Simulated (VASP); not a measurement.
# Sc2As3Se3 (Pmmm) in VASP: a series of runs

The runs below take Sc2As3Se3 through relaxation of cell and atoms, with PBE.

All numbers are computed with VASP 6.6.1; they aren't measurements. Logs are shortened: lines on timing, memory, paths and dates and some standing lists are left out, and cuts for length are marked.

## Step 1: The cell of the first run

It takes space group Pmmm (No. 47, orthorhombic). Conventional cell: a = 4.528 Å, b = 4.625 Å, c = 8.764 Å, α = 90.00°, β = 90.00°, γ = 90.00°. Sc (site symmetry mm2) has 6 Se at 3.13 to 3.18 Å and 6 As at 3.21 to 3.24 Å within 4.1 Å. Within 4.1 Å of As (site symmetry mm2) lie 2 As at 3.14 Å and 6 Se at 3.17 to 3.20 Å and 4 Sc at 3.24 Å. As (site symmetry mmm) has 4 As at 3.14 Å and 4 Sc at 3.21 Å and 4 Se at 3.24 Å within 4.1 Å. Within 4.2 Å of Se (site symmetry mmm) lie 4 Sc at 3.16 Å and 4 As at 3.17 Å and 4 Se at 3.24 Å. Se (site symmetry mmm) has 8 As at 3.17 to 3.24 Å and 4 Sc at 3.18 Å within 4.2 Å. Within 4.1 Å of Se (site symmetry mmm) lie 4 Sc at 3.13 Å and 4 As at 3.20 Å and 4 Se at 3.24 Å.

The cell was generated, and may not be a known phase.

## Step 2: Relaxation of cell and atoms, PBE

INCAR

```
PREC = Accurate ; ENCUT = 600
EDIFF = 1E-6 ; ISMEAR = 0
SIGMA = 0.2 ; LREAL = F
LASPH = T ; NELM = 100
ALGO = Normal ; ISIF = 3
LWAVE = F ; LCHARG = F
GGA = PE ; IBRION = 2
NSW = 36 ; EDIFFG = -0.08
```

KPOINTS

```
Automatic mesh
0
Gamma
  4 4 2
```

POSCAR

```
Sc2As3Se3
1.0
    4.5277715400      0.0000000000      0.0000000000
    0.0000000000      4.6246432900      0.0000000000
    0.0000000000      0.0000000000      8.7644957500
Sc As Se
2 3 3
Direct
    0.0000000000      0.0000000000      0.2459646600
    0.0000000000      0.0000000000      0.7540353400
    0.5000000000      0.5000000000      0.2523775000
    0.5000000000      0.5000000000      0.7476225000
    0.0000000000      0.5000000000      0.5000000000
    0.0000000000      0.5000000000      0.0000000000
    0.5000000000      0.0000000000      0.5000000000
    0.5000000000      0.0000000000      0.0000000000
```

Potentials or basis: VASP PAW PBE potentials, release 64 (Sc_sv, As, Se).

Started as:

```bash
cat potpaw_PBE.64/Sc_sv/POTCAR potpaw_PBE.64/As/POTCAR potpaw_PBE.64/Se/POTCAR > POTCAR
mpirun -np 1 vasp_std > vasp.out
```

OUTCAR:

```text
PREC = Accurate
   ENCUT = 600
   EDIFF = 1E-6
   ISMEAR = 0
   LREAL = F
   LASPH = T
   NELM = 100
   ISIF = 3
   GGA = PE
   IBRION = 2
   NSW = 36
   EDIFFG = -0.08

 ion  position               nearest neighbor table
   1  0.000  0.000  0.246-
   2  0.000  0.000  0.754-
   3  0.500  0.500  0.252-
   4  0.500  0.500  0.748-
   5  0.000  0.500  0.500-
   6  0.000  0.500  0.000-
   7  0.500  0.000  0.500-
   8  0.500  0.000  0.000-

  LATTYP: Found a simple orthorhombic cell.
 ALAT       =     4.5277715400
 B/A-ratio  =     1.0213950172
 C/A-ratio  =     1.9357195195

  Lattice vectors:

 A1 = (   4.5277715400,   0.0000000000,   0.0000000000)
 A2 = (   0.0000000000,   4.6246432900,   0.0000000000)
 A3 = (   0.0000000000,   0.0000000000,   8.7644957500)

Analysis of symmetry for initial positions (statically):
=====================================================================
 Subroutine PRICEL returns:
 Original cell was already a primitive cell.

 Routine SETGRP: Setting up the symmetry group for a
 simple orthorhombic supercell.

 Subroutine GETGRP returns: Found  8 space group operations
 (whereof  8 operations were pure point group operations)
 out of a pool of  8 trial point group operations.

The static configuration has the point symmetry D_2h.

Analysis of symmetry for dynamics (positions and initial velocities):
=====================================================================
 Subroutine PRICEL returns:
 Original cell was already a primitive cell.

 Routine SETGRP: Setting up the symmetry group for a
 simple orthorhombic supercell.

 Subroutine GETGRP returns: Found  8 space group operations
 (whereof  8 operations were pure point group operations)
 out of a pool of  8 trial point group operations.

The dynamic configuration has the point symmetry D_2h.

 Subroutine INISYM returns: Found  8 space group operations
 (whereof  8 operations are pure point group operations),
 and found     1 'primitive' translations

----------------------------------------------------------------------------------------

                                     Primitive cell

  volume of cell :     183.5227

  direct lattice vectors                    reciprocal lattice vectors
     4.527771540  0.000000000  0.000000000     0.220859200  0.000000000  0.000000000
     0.000000000  4.624643290  0.000000000     0.000000000  0.216232893  0.000000000
     0.000000000  0.000000000  8.764495750     0.000000000  0.000000000  0.114096695
[... 84 lines left out ...]
   LNONCOLLINEAR =      F non collinear calculations
   LSORBIT =      F    spin-orbit coupling
   LASPH  =      T    aspherical Exc in radial PAW
   ENCUT  =  600.0 eV  44.10 Ry    6.64 a.u.   9.04  9.24 17.50*2*pi/ulx,y,z
   NELM   =    100;   NELMIN=  2; NELMDL= -5     # of ELM steps
   EDIFF  = 0.1E-05   stopping-criterion for ELM
   LREAL  =      F    real-space projection
   EDIFFG = -.8E-01   stopping-criterion for IOM
   NSW    =     36    number of steps for IOM
   IBRION =      2    ionic relax: 0-MD 1-quasi-New 2-CG
   NFREE  =      1    steps in history (QN), initial steepest desc. (CG)
   ISIF   =      3    stress and relaxation
   ISYM   =      2    0-nonsym 1-usesym 2-fastsym
   POTIM  = 0.5000    time-step for ionic-motion
   TEBEG  =    0.0;   TEEND  =   0.0 temperature during run
   PSTRESS=    0.0 pullay stress
   NELECT =      55.0000    total number of electrons
   NUPDOWN=      -1.0000    fix difference up-down
   EMIN   =  10.00;   EMAX   =-10.00  energy-range for DOS
   EFERMI =   0.00;   METHOD = LEGACY
   ISMEAR =     0;   SIGMA  =   0.20  broadening in eV -4-tet -1-fermi 0-gaus
   EFERMI_NEDOS =   21; number of points for ismear=-14 and -15
   IALGO  =     38    algorithm
   IMIX   =      4    mixing-type and parameters
     AMIX     =   0.40;   BMIX     =  1.00
     AMIX_MAG =   1.60;   BMIX_MAG =  1.00
  volume/ion in A,a.u.               =      22.94       154.81
  Fermi-wavevector in a.u.,A,eV,Ry     =   1.095551  2.070291 16.330140  1.200231
  Thomas-Fermi vector in A             =   2.231876
   LORBIT       =      0    0 simple, 1 ext, 2 COOP (PROOUT), +10 PAW based schemes
   GGA     = PE    functional components
   LHFCALC =     F    Hartree Fock is set to
   AEXX    =    0.0000 exact exchange contribution
   IVDW    =     0    specifies the selected vdW correction
   LEPSILON=     F    determine dielectric tensor
   LRPA    =     F    only Hartree local field effects (RPA)
 conjugate gradient relaxation of ions
 non-spin polarized calculation
 Gauss-broadening in eV      SIGMA  =   0.20
  energy-cutoff  :      600.00
  volume of cell :      183.52
 maximum number of plane-waves:      6166
   NGX = 19   NGY = 19   NGZ = 35

--------------------------------------- Ionic step        1  -------------------------------------------

 number of electron      54.9999997 magnetization

 Free energy of the ion-electron system (eV)
  ---------------------------------------------------
  ext. energy  EPLUGINS =         0.00000000
  ---------------------------------------------------
  free energy    TOTEN  =       -39.10724459 eV

  energy without entropy =      -39.00440315  energy(sigma->0) =      -39.05582387

 E-fermi :   4.8188     XC(G=0):  -9.9828

 val. band max:        4.8104955317   @ k =   0.2500   0.5000   0.5000
 cond. band min:       4.8192579583   @ k =   0.2500   0.2500   0.5000
 fundamental gap:      0.0087624266
 Fermi energy:         4.8187524932

 k-point     1 :       0.0000    0.0000    0.0000
  band No.  band energies     occupation
      1     -46.1304      2.00000
      2     -46.1301      2.00000
      3     -24.7422      2.00000
      4     -24.7323      2.00000
      5     -24.7103      2.00000
      6     -24.7092      2.00000
[... 756 lines left out ...]
  FREE ENERGIE OF THE ION-ELECTRON SYSTEM (eV)
  ---------------------------------------------------
  free  energy   TOTEN  =       -39.8917386160 eV

  energy  without entropy=      -39.8225344822  energy(sigma->0) =      -39.85713655

[... ionic steps 4 to 17 ...]

--------------------------------------- Ionic step       18  -------------------------------------------

 number of electron      55.0000001 magnetization

------------------------ aborting loop because EDIFF is reached ----------------------------------------
[... 79 lines left out ...]
--------------------------------------- Ionic step       20  -------------------------------------------

 number of electron      55.0000000 magnetization

 Free energy of the ion-electron system (eV)
  ---------------------------------------------------
  ext. energy  EPLUGINS =         0.00000000
  ---------------------------------------------------
  free energy    TOTEN  =       -41.65475976 eV

  energy without entropy =      -41.57864319  energy(sigma->0) =      -41.61670148

 E-fermi :   5.3075     XC(G=0): -10.3034

 val. band max:        5.2334452096   @ k =   0.0000   0.2500   0.0000
 cond. band min:       5.3173446101   @ k =   0.0000   0.5000   0.0000
 fundamental gap:      0.0838994005
 Fermi energy:         5.3074850182

 k-point     1 :       0.0000    0.0000    0.0000
  band No.  band energies     occupation
      1     -45.1707      2.00000
      2     -45.1680      2.00000
      3     -23.8201      2.00000
      4     -23.8037      2.00000
      5     -23.7993      2.00000
      6     -23.7622      2.00000
[... 672 lines left out ...]
  FREE ENERGIE OF THE ION-ELECTRON SYSTEM (eV)
  ---------------------------------------------------
  free  energy   TOTEN  =       -41.6547597648 eV

  energy  without entropy=      -41.5786431888  energy(sigma->0) =      -41.61670148

 reached required accuracy - stopping structural energy minimisation
```

OSZICAR:

```text
N       E                     dE             d eps       ncg     rms          rms(c)
DAV:   1     0.729541578415E+03    0.72954E+03   -0.24971E+04  1188   0.168E+03
DAV:   2     0.724416458525E+02   -0.65710E+03   -0.65123E+03  1388   0.523E+02
DAV:   3    -0.348050724240E+02   -0.10725E+03   -0.10526E+03  2027   0.189E+02
DAV:   4    -0.434409664844E+02   -0.86359E+01   -0.83339E+01  1928   0.450E+01
[... 202 lines left out ...]
DAV:   3    -0.416551947300E+02    0.11644E-02   -0.58960E-03  1882   0.523E-01    0.136E-01
DAV:   4    -0.416547728182E+02    0.42191E-03   -0.17370E-03  1881   0.371E-01    0.562E-02
DAV:   5    -0.416547649979E+02    0.78203E-05   -0.79924E-05  1803   0.569E-02    0.274E-02
DAV:   6    -0.416547604637E+02    0.45342E-05   -0.17069E-05  1688   0.288E-02    0.101E-02
DAV:   7    -0.416547597648E+02    0.69887E-06   -0.29491E-06  1167   0.102E-02
  20 F= -.41654760E+02 E0= -.41616701E+02  d E =-.295071E-02
```

Run time: 15 min. Hardware: 1 thread of Intel Xeon 6975P-C (Granite Rapids), shared host; peak memory 0.4 GiB.

Results:

* Free energy: -41.6548 eV
* Relaxed volume: 20.96 Å³/atom
* Relaxed cell: a = 3.765 Å, b = 5.794 Å, c = 7.687 Å, α = 90.00°, β = 90.00°, γ = 90.00°
* Space group after relaxing (to 0.1 Å): Pmmm (No. 47)
* Energy gained by relaxing: 318.4 meV/atom
* Ionic steps: 20
* Pressure after relaxing: 0.0 GPa
* Largest force after relaxing: 0.026 eV/Å
* Band gap on the k mesh: zero (an odd number of electrons rules out a gap without spin polarisation)

Forces on the atoms (eV/Å):
```
Sc   0.000  0.000 -0.026
Sc   0.000  0.000  0.026
As   0.000  0.000  0.006
As   0.000  0.000 -0.006
As   0.000  0.000  0.000
Se   0.000  0.000  0.000
Se   0.000  0.000  0.000
Se   0.000  0.000  0.000
```

Stress tensor (GPa, compression positive):
```
 0.17  0.00  0.00
 0.00 -0.14  0.00
 0.00  0.00 -0.11
```

Step by step:
```
step  energy change (eV)  largest force (eV/Å)  pressure (GPa)  volume (Å³)
   1              0.0000                0.2764           -7.63       183.52
   2             -0.7795                0.1814            2.45       155.92
   3             -0.7845                0.1912            1.47       157.75
   4             -1.1423                0.0556            2.30       155.79
   5             -1.6959                0.4929            8.33       147.75
   6             -1.8580                0.5182            6.38       151.10
   7             -1.9474                0.5438            4.19       156.02
   8             -2.0504                0.4392            2.50       158.64
   9             -2.1414                0.2553           -0.23       163.67
  10             -2.1458                0.2129           -0.87       164.99
  11             -2.1973                0.1525           -0.73       164.90
  12             -2.3597                0.1907           -0.34       164.49
  13             -2.4649                0.5310            1.25       163.06
  14             -2.4738                0.4324            0.91       163.40
  15             -2.5174                0.3445            0.09       166.04
  16             -2.5291                0.1780           -0.97       169.54
  17             -2.5320                0.2221           -0.63       168.35
  18             -2.5440                0.0681            0.54       166.56
  19             -2.5446                0.0962            0.33       166.87
  20             -2.5475                0.0263           -0.03       167.72
```

Final structure:
```yaml
crystal:
  lattice:
    - [3.76535, 0.00000, 0.00000]
    - [0.00000, 5.79430, 0.00000]
    - [0.00000, 0.00000, 7.68730]
  atoms:
    - { symbol: Sc, position: [0.00000, 0.00000, 0.24986] }
    - { symbol: Sc, position: [0.00000, 0.00000, 0.75014] }
    - { symbol: As, position: [0.50000, 0.50000, 0.25714] }
    - { symbol: As, position: [0.50000, 0.50000, 0.74286] }
    - { symbol: As, position: [0.00000, 0.50000, 0.50000] }
    - { symbol: Se, position: [0.00000, 0.50000, 0.00000] }
    - { symbol: Se, position: [0.50000, 0.00000, 0.50000] }
    - { symbol: Se, position: [0.50000, 0.00000, 0.00000] }
```

Caveat: a cell axis changed by over 15 % at a fixed basis, so the end point is rough; an odd number of electrons without spin polarisation forces a metal; a magnetic or distorted state may lie lower.

## Step 3: Relaxation of cell and atoms, PBE

This run uses another cell than the first one, of 23.47 Å³/atom.

INCAR

```
SYSTEM = Sc2As3Se3
PREC = Accurate
ENCUT = 600
EDIFF = 1E-6
ISMEAR = 0
SIGMA = 0.2
LREAL = .FALSE.
LASPH = .TRUE.
NELM = 60
ALGO = Normal
ISIF = 3
LWAVE = .FALSE.
LCHARG = .FALSE.
GGA = PE
IBRION = 2
NSW = 36
EDIFFG = -0.08
```

KPOINTS

```
Automatic mesh
0
G
  4 4 2
  0 0 0
```

POSCAR

```
Sc2As3Se3
1.0
    4.5424541200      0.0000000000      0.0000000000
    0.0000000000      4.5518718100      0.0000000000
    0.0000000000      0.0000000000      9.0798962600
Sc As Se
2 3 3
Direct
    0.0000000000      0.0000000000      0.7448436500
    0.0000000000      0.0000000000      0.2551563500
    0.5000000000      0.5000000000      0.7477310800
    0.5000000000      0.5000000000      0.2522689200
    0.0000000000      0.5000000000      0.0000000000
    0.0000000000      0.5000000000      0.5000000000
    0.5000000000      0.0000000000      0.0000000000
    0.5000000000      0.0000000000      0.5000000000
```

Potentials or basis: VASP PAW PBE potentials, release 64 (Sc_sv, As, Se).

Started as:

```bash
cat potpaw_PBE.64/Sc_sv/POTCAR potpaw_PBE.64/As/POTCAR potpaw_PBE.64/Se/POTCAR > POTCAR
mpirun -np 1 vasp_std > vasp.out
```

It took 14 min on 1 thread of Intel Xeon 6975P-C (Granite Rapids), shared host; peak memory 0.41 GiB.

It converged, with:

```
Free energy                           : -41.6468 eV
Relaxed volume                        : 21.03 Å³/atom
Relaxed cell                          : a = 3.820 Å, b = 5.825 Å, c = 7.562 Å, α = 90.00°, β = 90.00°, γ = 90.00°
Space group after relaxing (to 0.1 Å) : Pmmm (No. 47)
Energy gained by relaxing             : 363.8 meV/atom
Ionic steps                           : 20
Pressure after relaxing               : 0.0 GPa
Largest force after relaxing          : 0.049 eV/Å
Band gap on the k mesh                : zero (an odd number of electrons rules out a gap without spin polarisation)
```

Forces on the atoms (eV/Å):
```
Sc   0.000  0.000 -0.049
Sc   0.000  0.000  0.049
As   0.000  0.000 -0.044
As   0.000  0.000  0.044
As   0.000  0.000  0.000
Se   0.000  0.000  0.000
Se   0.000  0.000  0.000
Se   0.000  0.000  0.000
```

Stress tensor (GPa, compression positive):
```
-0.09  0.00  0.00
 0.00 -0.43  0.00
 0.00  0.00  0.60
```

Step by step:
```tsv
step	energy change (eV)	largest force (eV/Å)	pressure (GPa)	volume (Å³)
1	0.0000	0.3703	-8.45	187.74
2	-0.8295	0.4429	2.66	156.04
3	-0.8575	0.4362	0.47	160.22
4	-0.9888	0.3395	0.64	159.66
5	-1.4914	0.1222	1.55	157.47
6	-2.1781	0.5584	6.74	150.89
7	-1.9089	1.2454	11.39	147.41
8	-2.1735	0.6489	7.56	150.15
9	-2.2099	0.6998	7.37	150.73
10	-2.2683	0.8937	7.01	152.42
11	-2.2725	0.9960	6.93	153.10
12	-2.3340	0.9371	6.01	154.42
13	-2.4734	0.7763	3.43	158.44
14	-2.5679	0.5182	-0.87	166.69
15	-2.5687	0.5365	-0.57	166.02
16	-2.5894	0.5631	-0.61	166.14
17	-2.6589	0.5896	-0.71	166.50
18	-2.7902	0.4504	-0.71	167.15
19	-2.9076	0.1097	-0.09	168.15
20	-2.9102	0.0485	0.03	168.26
```

Final structure:
```yaml
crystal:
  lattice:
    - [3.81991, 0.00000, 0.00000]
    - [0.00000, 5.82485, 0.00000]
    - [0.00000, 0.00000, 7.56215]
  atoms:
    - { symbol: Sc, position: [0.00000, 0.00000, 0.75075] }
    - { symbol: Sc, position: [0.00000, 0.00000, 0.24925] }
    - { symbol: As, position: [0.50000, 0.50000, 0.75798] }
    - { symbol: As, position: [0.50000, 0.50000, 0.24202] }
    - { symbol: As, position: [0.00000, 0.50000, 0.00000] }
    - { symbol: Se, position: [0.00000, 0.50000, 0.50000] }
    - { symbol: Se, position: [0.50000, 0.00000, 0.00000] }
    - { symbol: Se, position: [0.50000, 0.00000, 0.50000] }
```

Levels at points of the mesh, in eV from the Fermi level:
```
           k point  band 23  band 24  band 25  band 26  band 27  band 28  band 29  band 30  band 31  band 32
(0.00, 0.00, 0.00)    -1.68    -0.95    -0.58    -0.55    -0.40     0.07     0.10     0.80     0.88     1.08
(0.50, 0.00, 0.00)    -2.44    -2.21    -2.09    -1.22    -0.30    -0.10    -0.07     1.33     1.39     1.63
(0.00, 0.50, 0.00)    -2.05    -1.99    -1.41    -1.21    -1.15    -0.78    -0.16     0.20     0.88     1.49
(0.50, 0.50, 0.00)    -1.42    -1.36    -1.09    -0.35    -0.18    -0.03     0.08     0.37     0.52     0.63
(0.00, 0.00, 0.50)    -2.17    -1.93    -1.02    -0.80     0.16     0.63     0.69     1.03     1.21     1.23
(0.50, 0.00, 0.50)    -3.38    -3.17    -2.98    -2.23    -0.05     0.12     1.47     1.61     1.64     1.68
(0.00, 0.50, 0.50)    -2.92    -2.75    -2.03    -1.38    -0.20     0.07     1.08     1.11     1.48     1.52
(0.50, 0.50, 0.50)    -1.82    -1.75    -1.60    -0.94    -0.61    -0.45     0.94     1.02     1.64     1.65
```

Caveat: a cell axis changed by over 15 % at a fixed basis, so the end point is rough; an odd number of electrons without spin polarisation forces a metal; a magnetic or distorted state may lie lower; the relaxation stopped at a loose force limit of 0.08 eV/Å, so its end isn't a converged minimum.

The gap in the log of VASP goes by the Fermi energy; the results here count the filled bands.